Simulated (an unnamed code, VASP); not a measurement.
# One calculation of SnSe2, two programs

The input POSCAR:

```
SnSe2
1.0
    3.8110000000      0.0000000000      0.0000000000
   -1.9055000000      3.3004228138      0.0000000000
    0.0000000000      0.0000000000      6.1360000000
Sn Se
1 2
Direct
    0.0000000000      0.0000000000      0.0000000000
    0.3333330000      0.6666670000      0.2490000000
    0.6666670000      0.3333330000      0.7510000000
```

INCAR.step1

```
PREC = Accurate
ENCUT = 400
EDIFF = 1E-5
ISMEAR = 0
SIGMA = 0.02
LREAL = False
LASPH = True
NELM = 120
ALGO = Normal
ISIF = 2
LWAVE = True
LCHARG = False
GGA = PE
NBANDS = 20
GGA_COMPAT = False
```

Contents of INCAR.step2:

```
PREC = Accurate
ENCUT = 400
EDIFF = 1E-6
ISMEAR = 0
SIGMA = 0.02
LREAL = False
LASPH = True
NELM = 120
ALGO = Normal
ISIF = 2
LWAVE = False
LCHARG = False
GGA = PE
LHFCALC = True
AEXX = 0.05
HFSCREEN = 0.20786987370883472
PRECFOCK = Normal
ISTART = 1
NBANDS = 20
GGA_COMPAT = False
```

KPOINTS

```
regular mesh
0
Gamma
  6 6 2
```

Input for the unnamed code:

```yaml
crystal:
  lattice:
    - [3.811, 0.0, 0.0]
    - [-1.905499999999999, 3.300422813822496, 0.0]
    - [0.0, 0.0, 6.136]
  atoms:
    - { symbol: Sn, position: [0.0, 0.0, 0.0] }
    - { symbol: Se, position: [0.333333, 0.666667, 0.24900000000000003] }
    - { symbol: Se, position: [0.666667, 0.333333, 0.751] }
basis:
  ecutwfc: 476.19925930478996
kpoints:
  mp_grid:
    grid: [6, 6, 2]
hamiltonian:
  xc:
    exchange: pbe
    correlation: pbe
    exx:
      coeff: 0.05
      omega: 0.20786987370883472
scf:
  occupations:
    method: gaussian
    width: 0.02
output:
  eigenvalues: true
```

Alike in both runs: task single point; functional PBE-based screened hybrid with a share of 0.05 of exact exchange and HFSCREEN = 0.20786987370883472; k mesh 6 × 6 × 2; occupations gaussian, width 0.02 eV; no spin polarisation.

|  | VASP | unnamed code |
| --- | --- | --- |
| version | VASP 6.6.1 | unnamed code |
| potentials or method | VASP PAW PBE potentials, release 64 (Sn_d, Se), cutoff 400 eV | plane waves, PAW |
| valence electrons in the cell | 26 | 46 |

```tsv
	VASP	unnamed code	unnamed code less VASP
gap on the k mesh at the Fermi level (eV)	1.01	1.01	+0.005
```

VASP's potentials were made for PBE, not for PBE-based screened hybrid. VASP's potentials hold 26 valence electrons a cell and the unnamed code's 46, so a difference there can come from the potentials and not from the codes. The unnamed code's warnings: structure snapped to symmetry.

The k mesh is coarse, so the values compare programs but aren't converged.
